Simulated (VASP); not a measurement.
# Mg4Ge3N: relaxation of cell and atoms with PBE

Mg4Ge3N:

```
CELL_PARAMETERS angstrom
3.70000 0.00000 0.00000
-1.85000 3.20429 0.00000
0.00000 0.00000 21.90000
ATOMIC_POSITIONS crystal
Mg 0.00000 0.00000 0.80500
Mg 0.00000 0.00000 0.69500
Mg 0.66667 0.33333 0.93500
Mg 0.33333 0.66667 0.06500
Mg 0.00000 0.00000 0.30500
Mg 0.00000 0.00000 0.19500
Mg 0.66667 0.33333 0.56500
Mg 0.33333 0.66667 0.43500
Ge 0.33333 0.66667 0.63000
Ge 0.33333 0.66667 0.87000
Ge 0.00000 0.00000 0.00000
Ge 0.66667 0.33333 0.13000
Ge 0.66667 0.33333 0.37000
Ge 0.00000 0.00000 0.50000
N 0.66667 0.33333 0.75000
N 0.33333 0.66667 0.25000
```

* Program: VASP 6.6.1
* Task: relaxation of cell and atoms
* Functional: PBE
* Potentials or basis: VASP PAW PBE potentials, release 64 (Mg, Ge_d, N)
* Cutoff: 600 eV
* k mesh: 5 × 5 × 1
* Occupations: gaussian, width 0.2 eV
* Spin: no spin polarisation
* Dipole correction: no
* Further INCAR settings: LREAL = Auto; ALGO = Normal; EDIFF = 1e-06; IBRION = 2; EDIFFG = -0.08; NSW = 36; ISIF = 3

* Relaxed volume: 17.21 Å³/atom
* Relaxed cell: a = 3.194 Å, b = 3.194 Å, c = 31.160 Å, α = 90.00°, β = 90.00°, γ = 120.00°
* Space group after relaxing (to 0.1 Å): P6_3/mmc (No. 194)
* Pressure after relaxing: 0.1 GPa
* Largest force after relaxing: 0.076 eV/Å
* Band gap on the k mesh: zero (bands 55 and 56 overlap by 4.81 eV)

Forces on the atoms (eV/Å):
```
Mg   0.000  0.000  0.076
Mg   0.000  0.000 -0.076
Mg   0.000  0.000  0.008
Mg   0.000  0.000 -0.008
Mg   0.000  0.000  0.076
Mg   0.000  0.000 -0.076
Mg   0.000  0.000 -0.008
Mg   0.000  0.000  0.008
Ge   0.000  0.000 -0.010
Ge   0.000  0.000  0.010
Ge   0.000  0.000  0.000
Ge   0.000  0.000 -0.010
Ge   0.000  0.000  0.010
Ge   0.000  0.000  0.000
N    0.000  0.000  0.000
N    0.000  0.000  0.000
```

Stress tensor (GPa, compression positive):
```
-0.11  0.00  0.00
 0.00 -0.11  0.00
 0.00  0.00  0.58
```

Final structure:
```yaml
crystal:
  lattice:
    - [3.19409, 0.00000, 0.00000]
    - [-1.59704, 2.76616, 0.00000]
    - [0.00000, 0.00000, 31.16011]
  atoms:
    - { symbol: Mg, position: [0.00000, 0.00000, 0.78890] }
    - { symbol: Mg, position: [0.00000, 0.00000, 0.71110] }
    - { symbol: Mg, position: [0.66667, 0.33333, 0.93072] }
    - { symbol: Mg, position: [0.33333, 0.66667, 0.06928] }
    - { symbol: Mg, position: [0.00000, 0.00000, 0.28890] }
    - { symbol: Mg, position: [0.00000, 0.00000, 0.21110] }
    - { symbol: Mg, position: [0.66667, 0.33333, 0.56928] }
    - { symbol: Mg, position: [0.33333, 0.66667, 0.43072] }
    - { symbol: Ge, position: [0.33333, 0.66667, 0.63720] }
    - { symbol: Ge, position: [0.33333, 0.66667, 0.86280] }
    - { symbol: Ge, position: [0.00000, 0.00000, 0.00000] }
    - { symbol: Ge, position: [0.66667, 0.33333, 0.13720] }
    - { symbol: Ge, position: [0.66667, 0.33333, 0.36280] }
    - { symbol: Ge, position: [0.00000, 0.00000, 0.50000] }
    - { symbol: N, position: [0.66667, 0.33333, 0.75000] }
    - { symbol: N, position: [0.33333, 0.66667, 0.25000] }
```

Levels at points of the mesh, in eV from the Fermi level:
| k point | band 53 | band 54 | band 55 | band 56 | band 57 | band 58 | band 59 | band 60 |
| --- | --- | --- | --- | --- | --- | --- | --- | --- |
| (0.00, 0.00, 0.00) | 2.22 | 3.67 | 4.34 | 5.83 | 5.87 | 5.87 | 5.87 | 5.87 |

Wall time 59 min on 1 thread of Intel(R) Xeon(R) Platinum 8259CL CPU @ 2.50GHz (Skylake/Cascade Lake), with other jobs on the host, peak memory 0.49 GiB.

Caveat: the k points lie up to 0.45 Å⁻¹ apart in the final cell, too coarse for converged energies and pressures of a metal; a cell axis changed by over 15 % at a fixed basis, so the end point is rough; the relaxation stopped at a loose force limit of 0.08 eV/Å, so its end isn't a converged minimum.
